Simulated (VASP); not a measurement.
Set up this calculation in VASP 6.6.1, as the native input.

```
Task                   : single point
Functional             : PBE
Potentials or basis    : VASP PAW PBE potentials, release 64 (Ti_sv, O, C)
Cutoff                 : 520 eV
k mesh                 : 1 × 1 × 1, shifted
Occupations            : fermi-dirac, width 0.01 eV
Spin                   : no spin polarisation
Dipole correction      : no
Further INCAR settings : ALGO = Normal; EDIFF = 1e-06; NBANDS = 116
```

The structure of Ti8CO16 (a cell with a defect) lies in POSCAR:

```
Ti8CO16
1.0
    4.6435389800      4.6435389800      0.0000000000
   -4.6435389800      4.6435389800      0.0000000000
    0.0000000000      0.0000000000      5.9273749100
Ti O C
8 16 1
Direct
    0.0022936170      0.4997275806     -0.0072193847
    0.5155250145      0.0234951188      0.0198845192
    0.0248706860     -0.0485427173      0.2285394497
    0.5376659937      0.4842998001      0.2667352789
   -0.0066224274      0.4807319395      0.5155850687
    0.4888431022     -0.0171147481      0.5162836916
   -0.0039272848      0.0131407317      0.7416384262
    0.4947670322      0.4891855134      0.7424004837
    0.2135971086      0.5078358360      0.2717277082
    0.6933802029     -0.0131305025      0.2477607748
    0.0050653177      0.1912304395     -0.0020811911
    0.4207502098      0.7023115374      0.0505670730
   -0.0593611901      0.8099001680     -0.0444935581
    0.5066707763      0.3175671630      0.0113763683
    0.3122418066      0.0363022687      0.2557022329
    0.8089761960      0.5191851539      0.2517036669
    0.1991420776      0.4896603668      0.7504710040
    0.6808434286      0.0157362736      0.7466627415
   -0.0072253081      0.2003135979      0.4858540321
    0.5009994554      0.6917005572      0.5162612533
    0.0020136581      0.8018508116      0.5000986179
    0.5055544941      0.3069988227      0.5079030845
    0.2985541859     -0.0021141203      0.7491932040
    0.7954360922      0.4951207495      0.7507738362
    0.2235341416      0.6835500926      0.1428192097
```

These files were run (other wordings do the same):

INCAR

```
SYSTEM = Ti8CO16
ALGO = Normal
EDIFF = 1E-6
ENCUT = 520
GGA = PE
GGA_COMPAT = .False.
ISIF = 2
ISMEAR = -1
LASPH = .True.
LCHARG = .False.
LREAL = .False.
LWAVE = .False.
NBANDS = 116
NELM = 120
PREC = Accurate
SIGMA = 0.01
```

KPOINTS

```
Automatic mesh
0
Gamma
  1 1 1
  0.25 0.25 0.25
```

Potentials or basis: VASP PAW PBE potentials, release 64 (Ti_sv, O, C).

Launch:

```bash
$ cat potpaw_PBE.64/Ti_sv/POTCAR potpaw_PBE.64/O/POTCAR potpaw_PBE.64/C/POTCAR > POTCAR
$ mpirun -np 1 vasp_std > vasp.out
```

Results of the run:

```json
{
  "Pressure": "8.0 GPa",
  "Largest force": "0.316 eV/Å",
  "Band gap on the k mesh": "0.47 eV"
}
```

It took 8 min on 1 thread of Intel Xeon 8481C (shared host), peak memory 0.38 GiB.
